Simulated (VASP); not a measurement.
# ZnS (Imm2) in VASP: single point with HSE06

Aim: the single point of ZnS with HSE06.

Everything below comes from runs of VASP 6.6.1. Logs are shortened: lines on timing, memory, paths and dates and some standing lists are left out, and cuts for length are marked.

### Step 1. The cell of the first run

Symmetry: Imm2, No. 44, orthorhombic system. The conventional cell has a = 3.788 Å, b = 3.832 Å, c = 5.388 Å, α = 90.00°, β = 90.00°, γ = 90.00°. Within 3.1 Å of Zn (site symmetry mm2) lie 4 S at 2.33 to 2.34 Å. Within 3.1 Å of S (site symmetry mm2) lie 4 Zn at 2.33 to 2.34 Å.

### Step 2. Single point, HSE06 (shear xy strain +1.1%)

POSCAR

```
ZnS
1.0
    0.0154909935      2.6940858343      2.6940858343
    2.6940858343      0.0154909935      2.6940858343
    2.7095768279      2.7095768279      0.0000000001
Zn S
1 1
Direct
    0.0010316987      0.0010316987     -0.0010316987
    0.2489683013      0.2489683013      0.2510316987
```

INCAR.step1

```
SYSTEM = ZnS
ALGO     = Normal         ! electronic algorithm
EDIFF    = 1E-5           ! SCF threshold, eV
ENCUT    = 520            ! plane-wave cutoff, eV
GGA      = PE             ! functional
ISIF     = 2              ! what is computed and relaxed
ISMEAR   = 0              ! smearing method
KPAR     = 2            
LASPH    = .True.         ! aspherical terms in the spheres
LCHARG   = .False.        ! write CHGCAR
LREAL    = .False.        ! projectors in reciprocal space
LWAVE    = .True.         ! write WAVECAR
NBANDS   = 16             ! bands
NELM     = 100            ! most SCF steps
PREC     = Accurate       ! precision mode
SIGMA    = 0.01           ! smearing width, eV
```

INCAR.step2

```
SYSTEM = ZnS
ALGO     = Normal         ! electronic algorithm
EDIFF    = 1E-7           ! SCF threshold, eV
ENCUT    = 520            ! plane-wave cutoff, eV
GGA      = PE             ! functional
HFSCREEN = 0.2079         ! screening, 1/A
ISIF     = 2              ! what is computed and relaxed
ISMEAR   = 0              ! smearing method
ISTART   = 1            
KPAR     = 2            
LASPH    = .True.         ! aspherical terms in the spheres
LCHARG   = .False.        ! write CHGCAR
LHFCALC  = .True.         ! exact exchange
LREAL    = .False.        ! projectors in reciprocal space
LWAVE    = .False.        ! write WAVECAR
NBANDS   = 16             ! bands
NELM     = 100            ! most SCF steps
PREC     = Accurate       ! precision mode
PRECFOCK = Normal       
SIGMA    = 0.01           ! smearing width, eV
```

KPOINTS

```
k-points
0
Gamma
  6 6 6
  0 0 0
```

Potentials or basis: VASP PAW PBE potentials, release 64 (Zn, S).

The run is started by

```console
$ cat potpaw_PBE.64/Zn/POTCAR potpaw_PBE.64/S/POTCAR > POTCAR
$ cp INCAR.step1 INCAR
$ mpirun -np 2 vasp_std > vasp.out
$ cp INCAR.step2 INCAR
$ mpirun -np 2 vasp_std > vasp.out
```

OUTCAR:

```text
SYSTEM = ZnS
   EDIFF = 1E-7
   ENCUT = 520
   GGA = PE
   HFSCREEN = 0.2079
   ISIF = 2
   ISMEAR = 0
   ISTART = 1
   LASPH = .True.
   LHFCALC = .True.
   LREAL = .False.
   NELM = 100
   PREC = Accurate
   PRECFOCK = Normal

 ion  position               nearest neighbor table
   1  0.001  0.001  0.999-   2 2.33   2 2.33   2 2.34   2 2.34
   2  0.249  0.249  0.251-   1 2.33   1 2.33   1 2.34   1 2.34

  LATTYP: Found a body centered orthorhombic cell.
 ALAT       =     3.7881051520
 B/A-ratio  =     1.0115665074
 C/A-ratio  =     1.4223923182

  Lattice vectors:

 A1 = (   2.6940858344,   0.0154909936,  -2.6940858342)
 A2 = (  -2.6940858343,  -0.0154909935,  -2.6940858343)
 A3 = (   0.0154909935,   2.6940858343,   2.6940858343)

Analysis of symmetry for initial positions (statically):
=====================================================================
 Subroutine PRICEL returns:
 Original cell was already a primitive cell.

 Routine SETGRP: Setting up the symmetry group for a
 body centered orthorhombic supercell.

 Subroutine GETGRP returns: Found  4 space group operations
 (whereof  4 operations were pure point group operations)
 out of a pool of  8 trial point group operations.

The static configuration has the point symmetry C_2v.

Analysis of symmetry for dynamics (positions and initial velocities):
=====================================================================
 Subroutine PRICEL returns:
 Original cell was already a primitive cell.

 Routine SETGRP: Setting up the symmetry group for a
 body centered orthorhombic supercell.

 Subroutine GETGRP returns: Found  4 space group operations
 (whereof  4 operations were pure point group operations)
 out of a pool of  8 trial point group operations.

The dynamic configuration has the point symmetry C_2v.

 Subroutine INISYM returns: Found  4 space group operations
 (whereof  4 operations are pure point group operations),
 and found     1 'primitive' translations

----------------------------------------------------------------------------------------

                                     Primitive cell

  volume of cell :      39.1066

  direct lattice vectors                    reciprocal lattice vectors
     0.015490993  2.694085834  2.694085834    -0.186665035  0.186665035  0.185591711
     2.694085834  0.015490993  2.694085834     0.186665035 -0.186665035  0.185591711
     2.709576828  2.709576828  0.000000000     0.184530660  0.184530660 -0.185591711

  length of vectors
     3.810044217  3.810044217  3.831920298     0.322694831  0.322694831  0.320230249

  position of ions in fractional coordinates (direct lattice)
     0.001031699  0.001031699  0.998968301
     0.248968301  0.248968301  0.251031699

  ion indices of the primitive-cell ions
   primitive index   ion index
                 1           1
                 2           2

----------------------------------------------------------------------------------------

 KPOINTS: k-points

Automatic generation of k-mesh.
 Grid dimensions read from file:
 generate k-points for:    6    6    6

 Generating k-lattice:

  Cartesian coordinates                     Fractional coordinates (reciprocal lattice)
    -0.031110839  0.031110839  0.030931952     0.166666667 -0.000000000 -0.000000000
     0.031110839 -0.031110839  0.030931952    -0.000000000  0.166666667 -0.000000000
     0.030755110  0.030755110 -0.030931952     0.000000000  0.000000000  0.166666667

  Length of vectors
     0.053782472  0.053782472  0.053371708

  Shift w.r.t. Gamma in fractional coordinates (k-lattice)
     0.000000000  0.000000000  0.000000000

 Subroutine IBZKPT returns following result:
 ===========================================

 Found     46 irreducible k-points:

 Following reciprocal coordinates:
            Coordinates               Weight
  0.000000  0.000000  0.000000      1.000000
  0.166667  0.000000  0.000000      4.000000
  0.333333  0.000000  0.000000      4.000000
  0.500000 -0.000000 -0.000000      2.000000
  0.166667  0.166667 -0.000000      2.000000
  0.333333  0.166667  0.000000      4.000000
[... 16 lines left out ...]
 -0.166667  0.333333  0.166667      4.000000
  0.500000  0.500000  0.166667      4.000000
 [... further k-points ...]
   k-points           NKPTS =     46   k-points in BZ     NKDIM =    216   number of bands    NBANDS=     16
   number of dos      NEDOS =    301   number of ions     NIONS =      2
   total plane-waves  NPLWV =  21952
   dimension x,y,z NGX =    28 NGY =   28 NGZ =   28
   dimension x,y,z NGXF=    56 NGYF=   56 NGZF=   56
   ions per type =               1   1
   NGX,Y,Z   is equivalent  to a cutoff of  12.22, 12.22, 12.15 a.u.
   NGXF,Y,Z  is equivalent  to a cutoff of  24.43, 24.43, 24.30 a.u.
 SYSTEM =  ZnS
   PREC   = accura    normal or accurate (medium, high low for compatibility)
   ISTART =      1    job   : 0-new  1-cont  2-samecut
   ICHARG =      0    charge: 1-file 2-atom 10-const
   ISPIN  =      1    spin polarized calculation?
   LNONCOLLINEAR =      F non collinear calculations
   LSORBIT =      F    spin-orbit coupling
   LASPH  =      T    aspherical Exc in radial PAW
   ENCUT  =  520.0 eV  38.22 Ry    6.18 a.u.   7.08  7.08  7.12*2*pi/ulx,y,z
   NELM   =    100;   NELMIN=  2; NELMDL=  0     # of ELM steps
   EDIFF  = 0.1E-06   stopping-criterion for ELM
   LREAL  =      F    real-space projection
   EDIFFG = 0.1E-05   stopping-criterion for IOM
   NSW    =      0    number of steps for IOM
   IBRION =     -1    ionic relax: 0-MD 1-quasi-New 2-CG
   NFREE  =      0    steps in history (QN), initial steepest desc. (CG)
   ISIF   =      2    stress and relaxation
   ISYM   =      3    0-nonsym 1-usesym 2-fastsym
   POTIM  = 0.5000    time-step for ionic-motion
   TEBEG  =    0.0;   TEEND  =   0.0 temperature during run
   PSTRESS=    0.0 pullay stress
   NELECT =      18.0000    total number of electrons
   NUPDOWN=      -1.0000    fix difference up-down
   EMIN   =  10.00;   EMAX   =-10.00  energy-range for DOS
   EFERMI =   0.00;   METHOD = LEGACY
   ISMEAR =     0;   SIGMA  =   0.01  broadening in eV -4-tet -1-fermi 0-gaus
   EFERMI_NEDOS =   21; number of points for ismear=-14 and -15
   IALGO  =     38    algorithm
   IMIX   =      1    mixing-type and parameters
     AMIX     =   0.40;   BMIX     =  1.00
     AMIX_MAG =   1.60;   BMIX_MAG =  1.00
  volume/ion in A,a.u.               =      19.55       131.95
  Fermi-wavevector in a.u.,A,eV,Ry     =   1.264006  2.388624 21.738169  1.597710
  Thomas-Fermi vector in A             =   2.397333
   LORBIT       =      0    0 simple, 1 ext, 2 COOP (PROOUT), +10 PAW based schemes
   GGA     = PE    functional components
   LHFCALC =     T    Hartree Fock is set to
   PRECFOCK=normal    Normal, Fast or Accurate (Low or Medium for compatibility)
   ENCUT4O =  -1.0   cutoff for four orbital integrals eV
   NKREDX  =     1    reduce k-point grid by
   NKREDY  =     1    reduce k-point grid by
   NKREDZ  =     1    reduce k-point grid by
   AEXX    =    0.2500 exact exchange contribution
   HFSCREEN=    0.2079 screening length (either q_TF or 0.3 A-1)
   HFSCREENC=   0.2079 screening length for correlation (either q_TF or 0.3 A-1)
   ENCUTFOCK=  -1.0 apply spherical cutoff to Coloumb kernel
   IVDW    =     0    specifies the selected vdW correction
   LEPSILON=     F    determine dielectric tensor
   LRPA    =     F    only Hartree local field effects (RPA)
 non-spin polarized calculation
 Gauss-broadening in eV      SIGMA  =   0.01
  energy-cutoff  :      520.00
  volume of cell :       39.11
 maximum number of plane-waves:      1066
  NGX = 24; NGY = 24; NGZ = 24

 number of electron      18.0000004 magnetization

 Free energy of the ion-electron system (eV)
  ---------------------------------------------------
  ext. energy  EPLUGINS =         0.00000000
  ---------------------------------------------------
  free energy    TOTEN  =        -8.36857667 eV

  energy without entropy =       -8.36857667  energy(sigma->0) =       -8.36857667

 E-fermi :   1.6177     XC(G=0):  -8.0046

 val. band max:        1.4976896692   @ k =   0.0000   0.0000   0.0000
 cond. band min:       4.8300563387   @ k =   0.0000   0.0000   0.0000
 fundamental gap:      3.3323666695
 Fermi energy:         1.6176759882

 k-point     1 :       0.0000    0.0000    0.0000
  band No.  band energies     occupation
      1     -12.9224      2.00000
      2      -6.4165      2.00000
      3      -6.4141      2.00000
      4      -6.4114      2.00000
      5      -5.9598      2.00000
      6      -5.9597      2.00000
[... 8 lines left out ...]
     15      14.6719      0.00000
     16      14.9047      0.00000

 k-point     2 :       0.1667    0.0000    0.0000
  band No.  band energies     occupation
      1     -12.6985      2.00000
      2      -6.3820      2.00000
      3      -6.3804      2.00000
      4      -6.3736      2.00000
      5      -5.9620      2.00000
      6      -5.9614      2.00000
[... 8 lines left out ...]
     15      13.8022      0.00000
     16      15.5680      0.00000

 k-point     3 :       0.3333    0.0000    0.0000
  band No.  band energies     occupation
      1     -12.1947      2.00000
      2      -6.3247      2.00000
      3      -6.3242      2.00000
      4      -6.1362      2.00000
      5      -5.9510      2.00000
      6      -5.9486      2.00000
[... 8 lines left out ...]
     15      14.5450      0.00000
     16      14.6664      0.00000

 k-point     4 :       0.5000   -0.0000   -0.0000
  band No.  band energies     occupation
      1     -11.9065      2.00000
      2      -6.3047      2.00000
      3      -6.3044      2.00000
      4      -5.9349      2.00000
      5      -5.9318      2.00000
      6      -5.7134      2.00000
[... 8 lines left out ...]
     15      16.4359      0.00000
     16      16.5831      0.00000
[... 324 lines left out ...]
 k-point    22 :      -0.3333    0.3333    0.1667
  band No.  band energies     occupation
      1     -11.6624      2.00000
      2      -6.2603      2.00000
      3      -6.2033      2.00000
      4      -6.0086      2.00000
      5      -5.9569      2.00000
      6      -5.5760      2.00000
[... 8 lines left out ...]
     15      16.8043      0.00000
     16      17.5780      0.00000

 k-point    23 :      -0.1667    0.3333    0.1667
  band No.  band energies     occupation
      1     -11.8511      2.00000
      2      -6.2690      2.00000
      3      -6.2432      2.00000
      4      -6.0977      2.00000
      5      -5.9346      2.00000
      6      -5.8240      2.00000
[... 8 lines left out ...]
     15      17.2416      0.00000
     16      17.8547      0.00000

 k-point    24 :       0.5000    0.5000    0.1667
  band No.  band energies     occupation
      1     -11.6801      2.00000
      2      -6.2840      2.00000
      3      -6.1511      2.00000
      4      -6.1068      2.00000
      5      -5.9089      2.00000
      6      -5.7067      2.00000
[... 8 lines left out ...]
     15      16.7789      0.00000
     16      18.1001      0.00000

 [... further k-points ...]

------------------------ aborting loop because EDIFF is reached ----------------------------------------

  FORCE on cell =-STRESS in cart. coord.  units (eV):
  Direction    XX          YY          ZZ          XY          YZ          ZX
  --------------------------------------------------------------------------------------
  -------------------------------------------------------------------------------------
  Total        0.4010863      0.4010863      0.4004074     -0.1387857     -0.0000000     -0.0000000
  in kB       16.4323057     16.4323057     16.4044893     -5.6859821     -0.0000000     -0.0000000
  external PRESSURE =      16.4230336 kB  Pullay stress =       0.0000000 kB

 VOLUME and BASIS-vectors are now :
 -----------------------------------------------------------------------------
  energy-cutoff  :      520.00
  volume of cell :       39.11
      direct lattice vectors                 reciprocal lattice vectors
     0.015490993  2.694085834  2.694085834    -0.186665035  0.186665035  0.185591711
     2.694085834  0.015490993  2.694085834     0.186665035 -0.186665035  0.185591711
     2.709576828  2.709576828  0.000000000     0.184530660  0.184530660 -0.185591711

 POSITION                                       TOTAL-FORCE (eV/Angst)
 -----------------------------------------------------------------------------------
      2.70958      2.70958      0.00556        -0.000000     -0.000000      0.002121
      1.35479      1.35479      1.34148         0.000000      0.000000     -0.002121
 -----------------------------------------------------------------------------------
    total drift:                                0.000002     -0.000002     -0.000194

  FREE ENERGIE OF THE ION-ELECTRON SYSTEM (eV)
  ---------------------------------------------------
  free  energy   TOTEN  =        -8.3685766734 eV

  energy  without entropy=       -8.3685766734  energy(sigma->0) =       -8.36857667
```

Wall time 79 min (2 MPI ranks of Intel Xeon Platinum 8259CL at 2.50GHz (Skylake/Cascade Lake), shared host); peak memory 0.28 GiB.

What came out:

```yaml
Free_energy: -8.3686 eV
Pressure: 1.6 GPa
Band_gap_on_the_k_mesh: 3.33 eV
```

Forces on the atoms (eV/Å):
```
Zn   0.000  0.000  0.002
S    0.000  0.000 -0.002
```

Stress tensor (GPa, compression positive):
```
 1.64 -0.57  0.00
-0.57  1.64  0.00
 0.00  0.00  1.64
```

Caveat: the cell differs from its parent crystal (shear xy strain +1.1%); the PAW data sets were made with another functional, which shifts forces and pressure a little.
